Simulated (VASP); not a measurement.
## Tl16ICl15 (a cell with a defect): electric field gradients with PBE

Tl16ICl15 (a cell with a defect):

```xyz
32
Lattice="0.0000 7.6680 7.6680 7.6680 0.0000 7.6680 7.6680 7.6680 0.0000" Properties=species:S:1:pos:R:3 pbc="T T T"
Tl    0.0000    0.0000    0.0000
Tl    0.0000    3.8340    3.8340
Tl    3.8340    0.0000    3.8340
Tl    3.8340    3.8340    0.0000
Tl    3.8340    3.8340    3.8340
Tl    3.8340    3.8340    7.6680
Tl    3.8340    7.6680    3.8340
Tl    3.8340    7.6680    7.6680
Tl    7.6680    3.8340    3.8340
Tl    7.6680    3.8340    7.6680
Tl    7.6680    7.6680    3.8340
Tl    7.6680    7.6680    7.6680
Tl    7.6680    7.6680   11.5020
Tl    7.6680   11.5020    7.6680
Tl   11.5020    7.6680    7.6680
Tl   11.5020   11.5020   11.5020
I     1.9170    1.9170    1.9170
Cl    1.9170    5.7510    5.7510
Cl    5.7510    1.9170    5.7510
Cl    5.7510    5.7510    1.9170
Cl    5.7510    5.7510    5.7510
Cl    5.7510    5.7510    9.5850
Cl    5.7510    9.5850    5.7510
Cl    5.7510    9.5850    9.5850
Cl    9.5850    5.7510    5.7510
Cl    9.5850    5.7510    9.5850
Cl    9.5850    9.5850    5.7510
Cl    9.5850    9.5850    9.5850
Cl    9.5850    9.5850   13.4190
Cl    9.5850   13.4190    9.5850
Cl   13.4190    9.5850    9.5850
Cl   13.4190   13.4190   13.4190
```

```
Program                : VASP 6.6.1
Task                   : electric field gradients
Functional             : PBE
Potentials or basis    : VASP PAW PBE potentials, release 64 (Tl_d, I, Cl)
Cutoff                 : 520 eV
k mesh                 : 2 × 2 × 2
Occupations            : fermi-dirac, width 0.01 eV
Spin                   : no spin polarisation
Dipole correction      : no
Further INCAR settings : LREAL = Auto; ALGO = Normal; EDIFF = 1e-08; NBANDS = 182
```

```yaml
Pressure: 1.9 GPa
Largest_force: 0.371 eV/Å
Band_gap_on_the_k_mesh: 1.91 eV
Largest_electric_field_gradient_by_atom: Tl -57.0, -2.7 (each value once); I +0.0; Cl -0.5, +0.0 (each value once) V/Å²
```

Forces in eV/Å, atoms in the order of the input:
```
Tl  -0.214 -0.214 -0.214
Tl  -0.214  0.214  0.214
Tl   0.214 -0.214  0.214
Tl   0.214  0.214 -0.214
Tl   0.214  0.214  0.214
Tl   0.013  0.013 -0.013
Tl   0.013 -0.013  0.013
Tl   0.214 -0.214 -0.214
Tl  -0.013  0.013  0.013
Tl  -0.214  0.214 -0.214
Tl  -0.214 -0.214  0.214
Tl  -0.013 -0.013 -0.013
Tl  -0.013 -0.013  0.013
Tl  -0.013  0.013 -0.013
Tl   0.013 -0.013 -0.013
Tl   0.013  0.013  0.013
I    0.000  0.000  0.000
Cl   0.000  0.000  0.000
Cl   0.000  0.000  0.000
Cl   0.000  0.000  0.000
Cl   0.000  0.000  0.000
Cl   0.000  0.000  0.000
Cl   0.000  0.000  0.000
Cl   0.026  0.000  0.000
Cl   0.000  0.000  0.000
Cl   0.000  0.026  0.000
Cl   0.000  0.000  0.026
Cl   0.000  0.000  0.000
Cl   0.000  0.000 -0.026
Cl   0.000 -0.026  0.000
Cl  -0.026  0.000  0.000
Cl   0.000  0.000  0.000
```

Levels at points of the mesh, in eV from the valence-band top:
```tsv
k point	band 158	band 159	band 160	band 161	band 162	band 163
(0.00, 0.00, 0.00)	0.00	0.00	0.00	1.91	1.91	2.09
(0.50, 0.00, 0.00)	-0.52	-0.28	-0.28	2.95	2.95	3.13
(0.50, 0.50, 0.00)	-0.62	-0.40	-0.40	3.29	3.34	3.39
```

Electric field gradients, principal values (V/Å²):
| atom | least | middle | greatest (by size) |
| --- | --- | --- | --- |
| 1 Tl | 28.480 | 28.480 | -56.960 |
| 2 Tl | 28.478 | 28.480 | -56.958 |
| 3 Tl | 28.478 | 28.480 | -56.958 |
| 4 Tl | 28.478 | 28.480 | -56.958 |
| 5 Tl | 28.480 | 28.480 | -56.960 |
| 6 Tl | 1.357 | 1.360 | -2.717 |
| 7 Tl | 1.357 | 1.360 | -2.717 |
| 8 Tl | 28.478 | 28.480 | -56.958 |
| 9 Tl | 1.357 | 1.360 | -2.717 |
| 10 Tl | 28.478 | 28.480 | -56.958 |
| 11 Tl | 28.478 | 28.480 | -56.958 |
| 12 Tl | 1.360 | 1.360 | -2.720 |
| 13 Tl | 1.357 | 1.360 | -2.717 |
| 14 Tl | 1.357 | 1.360 | -2.717 |
| 15 Tl | 1.357 | 1.360 | -2.717 |
| 16 Tl | 1.360 | 1.360 | -2.720 |
| 17 I | 0.000 | 0.000 | 0.000 |
| 18 Cl | 0.108 | 0.382 | -0.490 |
| 19 Cl | 0.108 | 0.382 | -0.490 |
| 20 Cl | 0.108 | 0.382 | -0.490 |
| 21 Cl | -0.001 | 0.001 | 0.001 |
| 22 Cl | 0.107 | 0.384 | -0.490 |
| 23 Cl | 0.107 | 0.384 | -0.490 |
| 24 Cl | -0.017 | -0.018 | 0.035 |
| 25 Cl | 0.107 | 0.384 | -0.490 |
| 26 Cl | -0.017 | -0.018 | 0.035 |
| 27 Cl | -0.017 | -0.018 | 0.035 |
| 28 Cl | -0.001 | 0.001 | 0.001 |
| 29 Cl | -0.017 | -0.018 | 0.035 |
| 30 Cl | -0.017 | -0.018 | 0.035 |
| 31 Cl | -0.017 | -0.018 | 0.035 |
| 32 Cl | -0.001 | 0.001 | 0.001 |

It took 37 min on 1 thread of Intel(R) Xeon(R) Platinum 8259CL CPU @ 2.50GHz (Skylake/Cascade Lake), on a shared host, peak memory 1.3 GiB.

Caveat: without QUAD_EFG the Cq values of the log hold for a quadrupole moment of 1 mb, not for the nuclei; spin-orbit coupling is left out, which moves the levels of the heavy elements.
